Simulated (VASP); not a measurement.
# GeSe5: single point with PBE

Crystal: GeSe5.

```xyz
6
Lattice="5.1331 0.0000 0.0000 -2.5665 4.4454 0.0000 0.0000 0.0000 5.8867" Properties=species:S:1:pos:R:3 pbc="T T T"
Ge    0.0000    0.0000    0.0000
Se    0.0000    2.9636    2.9433
Se    2.5665    1.4818    2.9433
Se    0.0000    0.0000    2.9433
Se    0.0000    2.9636    0.0000
Se    2.5665    1.4818    0.0000
```

The cell was generated, and may not be a known phase.

```yaml
Program: VASP 6.6.1
Task: single point
Functional: PBE
Potentials_or_basis: VASP PAW PBE potentials, release 64 (Ge_d, Se)
Cutoff: 500 eV
k_mesh: 4 × 4 × 2
Occupations: gaussian, width 0.2 eV
Spin: no spin polarisation
```

The pressure is -0.2 GPa. The band gap on the k mesh is zero (bands 22 and 23 overlap by 0.84 eV).

Stress tensor (GPa, compression positive):
```
-0.21  0.00  0.00
 0.00 -0.21  0.00
 0.00  0.00 -0.30
```

Levels at points of the mesh, in eV from the Fermi level:
| k point | band 19 | band 20 | band 21 | band 22 | band 23 | band 24 | band 25 | band 26 |
| --- | --- | --- | --- | --- | --- | --- | --- | --- |
| (0.00, 0.00, 0.00) | -3.10 | -2.60 | -2.15 | -2.15 | 1.29 | 2.93 | 2.93 | 3.24 |
| (0.50, 0.00, 0.00) | -0.63 | -0.53 | -0.18 | 0.08 | 0.61 | 1.23 | 2.02 | 2.51 |
| (0.00, 0.00, 0.50) | -2.95 | -2.62 | -2.62 | -0.56 | -0.26 | -0.19 | 1.94 | 3.00 |
| (0.50, 0.00, 0.50) | -1.35 | -1.25 | -0.88 | -0.36 | 0.17 | 0.19 | 0.64 | 0.73 |

Run time: 43 s on 1 thread of Intel Xeon 8481C (shared host), peak memory 0.26 GiB.

Caveat: the k points lie up to 0.53 Å⁻¹ apart, too coarse for converged energies and pressures of a metal.
